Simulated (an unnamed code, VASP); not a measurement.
One calculation of Ge3Pd, two programs

INCAR

```
SYSTEM = Ge3Pd
PREC     = Accurate       ! precision mode
ENCUT    = 520            ! plane-wave cutoff, eV
EDIFF    = 1E-6           ! SCF threshold, eV
ISMEAR   = 0              ! smearing method
SIGMA    = 0.1            ! smearing width, eV
LREAL    = .False.        ! projectors in reciprocal space
LASPH    = .True.         ! aspherical terms in the spheres
NELM     = 100            ! most SCF steps
ALGO     = Normal         ! electronic algorithm
ISIF     = 2              ! what is computed and relaxed
LWAVE    = .False.        ! write WAVECAR
LCHARG   = .False.        ! write CHGCAR
GGA      = PE             ! functional
NBANDS   = 34             ! bands
```

KPOINTS

```
regular mesh
0
Gamma
  6 6 4
  0 0 0
```

Contents of POSCAR:

```
Ge3Pd
1.0
    3.4936712200      0.0000000000      0.0000000000
    0.0000000000      3.4936712200      0.0000000000
    0.0000000000      0.0000000000      5.8435126800
Ge Pd
3 1
Direct
    0.5000000000      0.0000000000      0.1909260400
    0.0000000000      0.5000000000      0.1909260400
    0.0000000000      0.0000000000      0.5634811600
    0.5000000000      0.5000000000      0.4599574300
```

Input for the unnamed code:

```yaml
crystal:
  lattice:
    - [3.49367122, 0.0, 0.0]
    - [0.0, 3.49367122, 0.0]
    - [0.0, 0.0, 5.84351268]
  atoms:
    - { symbol: Ge, position: [0.5, 0.0, 0.19092604] }
    - { symbol: Ge, position: [0.0, 0.5, 0.19092604] }
    - { symbol: Ge, position: [0.0, 0.0, 0.56348116] }
    - { symbol: Pd, position: [0.5, 0.5, 0.45995743] }
basis:
  ecutwfc: 420
kpoints:
  mp_grid: { grid: [6, 6, 4] }
hamiltonian:
  xc: pbe
scf:
  occupations: { method: gaussian, width: 0.1 }
  lower_state_search: "off"
output:
  forces: true
  stress: true
  eigenvalues: true
```

Alike in both runs: task single point; functional PBE; k mesh 6 × 6 × 4; occupations gaussian, width 0.1 eV; no spin polarisation.

```csv
,VASP,unnamed code
version,VASP 6.6.1,unnamed code
potentials or method,"VASP PAW PBE potentials, release 64 (Ge_d, Pd)","scalar-relativistic, plane waves, PAW"
plane-wave cutoff (eV),520,420
valence electrons in the cell,52,60
```

```tsv
	VASP	unnamed code	unnamed code less VASP
gap on the k mesh at the Fermi level (eV)	none	none	-
rms of the force components (eV/Å)	2.414	2.376	-0.0382
```

Atom by atom the forces differ by 0.038 eV/Å (rms over components). A gap of «none» marks a metal or a gap that the smearing closes. The functional is the same, so the differences come from potentials, cutoffs and numerics. VASP's potentials hold 52 valence electrons a cell and the unnamed code's 60, so a difference there can come from the potentials and not from the codes.

Cost of the runs:

|  | unnamed code | VASP |
| --- | --- | --- |
| wall time | 6.5 s | not given |
| run on | 1 thread | 1 core |
| processor | Arm Neoverse V1 | Intel Xeon 6975P-C (Granite Rapids) |
| launch command | `dft run input.yaml --threads 1 --pin off --max-ram 2560MiB --backend cpu --events-out ev --progress --plain --runs-dir out` | `mpirun -np 1 vasp_std > vasp.out` |

Each time is that of a single run on a host shared with other jobs, which can slow it. A run may also have computed things that aren't shown. The unnamed code was a development build.
